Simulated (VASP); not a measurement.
# W: single point with PBEsol

Crystal: W.

```
W
1.0
     0.00000   -2.03000   -2.03000
     0.00000    2.03000   -2.03000
     4.06000    0.00000    0.00000
W
2
Direct
  0.51742 0.50000 0.50000
  0.98258 0.00000 0.00000
```

This cell differs from its parent crystal: atoms displaced along a vibrational mode.

```
Program                : VASP 6.6.1
Task                   : single point
Functional             : PBEsol
Potentials or basis    : VASP PAW PBE potentials, release 64 (W_sv)
Cutoff                 : 520 eV
k mesh                 : 16 × 16 × 12
Occupations            : gaussian, width 0.15 eV
Spin                   : no spin polarisation
Dipole correction      : no
Further INCAR settings : ALGO = Fast; EDIFF = 1e-07; NBANDS = 21
```

```
Pressure               : -11.7 GPa
Largest force          : 0.254 eV/Å
Band gap on the k mesh : zero (bands 14 and 15 overlap by 3.29 eV)
```

Forces on the atoms (eV/Å):
```
W    0.000  0.180  0.180
W    0.000 -0.180 -0.180
```

Stress tensor (GPa, compression positive):
```
-11.06   0.00   0.00
  0.00 -11.97  -1.28
  0.00  -1.28 -11.97
```

Levels at points of the mesh, in eV from the Fermi level:
| k point | band 12 | band 13 | band 14 | band 15 | band 16 | band 17 |
| --- | --- | --- | --- | --- | --- | --- |
| (0.00, 0.00, 0.00) | -0.58 | -0.57 | -0.49 | 2.46 | 2.51 | 2.96 |
| (0.50, 0.00, 0.00) | -2.11 | -1.77 | -1.46 | 0.75 | 0.94 | 1.74 |
| (0.00, 0.50, 0.00) | -2.06 | -1.84 | -1.84 | 0.91 | 0.91 | 2.25 |
| (0.50, 0.50, 0.00) | -4.39 | 2.89 | 2.89 | 4.95 | 4.95 | 5.57 |
| (0.00, 0.00, 0.50) | -2.86 | -0.16 | -0.16 | 1.52 | 1.52 | 1.65 |
| (0.50, 0.00, 0.50) | -0.79 | -0.76 | -0.76 | 0.61 | 0.61 | 4.90 |
| (0.00, 0.50, 0.50) | -0.79 | -0.72 | -0.72 | 0.60 | 0.60 | 4.80 |
| (0.50, 0.50, 0.50) | -2.01 | -1.93 | -1.93 | 1.28 | 1.28 | 5.64 |

Wall time 2.8 min on 1 thread of Intel(R) Xeon(R) Platinum 8488C (Sapphire Rapids), with other jobs on the host, peak memory 0.4 GiB.

Caveat: the cell differs from its parent crystal (atoms displaced along a vibrational mode); the cell stands under tension; the PAW data sets were made with another functional, which shifts forces and pressure a little; spin-orbit coupling is left out, which moves the levels of the heavy elements.
